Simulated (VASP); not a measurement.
Runs of VASP 6.6.1 on Mg3AsPb. The structure is that of space group Pm-3m (No. 221), or close to it. The cells are those of the table. The cell was generated, and may not be a known phase.

```tsv
task	cell	k mesh	cutoff (eV)	gap on the mesh (eV)	pressure (GPa)	relaxed volume (Å³/atom)
single point	a = 5.043 Å, 5 atoms	4 × 4 × 4	520	none	(a)	-
single point	a = 5.064 Å, 5 atoms	4 × 4 × 4	520	none	0.2	-
relaxation of cell and atoms	relaxed from a = 5.043 Å, 5 atoms	4 × 4 × 4	600	none	0.1	26.03
single point	a = 5.069 Å, 5 atoms	8 × 8 × 8	520	none	0.0	-
relaxation of cell and atoms	relaxed from a = 5.064 Å, 5 atoms	8 × 8 × 8	600	none	0.0	26.06
```

Alike in all rows: level PBE; potentials or basis VASP PAW PBE potentials, release 64 (Mg, As, Pb_d); no spin polarisation; smearing gaussian 0.1 eV.

**Question.** Estimate the missing entries.

**Answer.** (a) 0.6.

Caveats: spin-orbit coupling is left out, which moves the levels of the heavy elements.

A k mesh can miss the band edges, and the runs leave out spin-orbit coupling on As, Pb.

A gap of «none» marks levels without a gap at the run's occupations.

Wall-clock times with 5 atoms in the input: PBE single point (3 runs), 24 to 60 s each; PBE cell relaxation (2 runs), 32 to 92 s each. They ran on one MPI rank of Intel Xeon Platinum 8488C (Sapphire Rapids). Launch command: `mpirun -np 1 vasp_std > vasp.out`. This isn't a like-for-like benchmark. The hosts were shared with other jobs.
